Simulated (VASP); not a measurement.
## Li2O: single point with LDA

Crystal: Li2O.

```xyz
3
Lattice="0.0000 2.2873 2.2873 2.2873 0.0000 2.2873 2.2873 2.2873 0.0000" Properties=species:S:1:pos:R:3 pbc="T T T"
Li    1.1436    1.1436    1.1436
Li    3.4309    3.4309    3.4309
O     0.0000    0.0000    0.0000
```

This cell differs from its parent crystal: functional LDA, strained.

- Program: VASP 6.6.1
- Task: single point
- Functional: LDA
- Potentials or basis: VASP PAW LDA potentials, release 64 (Li_sv, O)
- Cutoff: 750 eV
- k mesh: 8 × 8 × 8
- Occupations: gaussian, width 0.02 eV
- Spin: no spin polarisation
- Dipole correction: no
- Further INCAR settings: ALGO = Normal; EDIFF = 1e-06; NBANDS = 13

The pressure is -4.8 GPa and the band gap on the k mesh is 4.86 eV, indirect (least direct gap 5.47 eV).

Levels at points of the mesh, in eV from the valence-band top:
```tsv
k point	band 4	band 5	band 6	band 7	band 8	band 9
(0.00, 0.00, 0.00)	0.00	0.00	0.00	5.47	11.75	11.75
(0.50, 0.00, 0.00)	-2.88	-0.48	-0.48	9.27	9.97	11.93
(0.50, 0.50, 0.00)	-1.62	-1.48	-1.48	4.85	13.52	13.52
```

Wall time 14 s on 1 thread of Intel(R) Xeon(R) Platinum 8259CL CPU @ 2.50GHz (Skylake/Cascade Lake), with other jobs on the host, peak memory 0.14 GiB.

Caveat: the cell differs from its parent crystal (functional LDA, strained). A k mesh can miss the band edges.
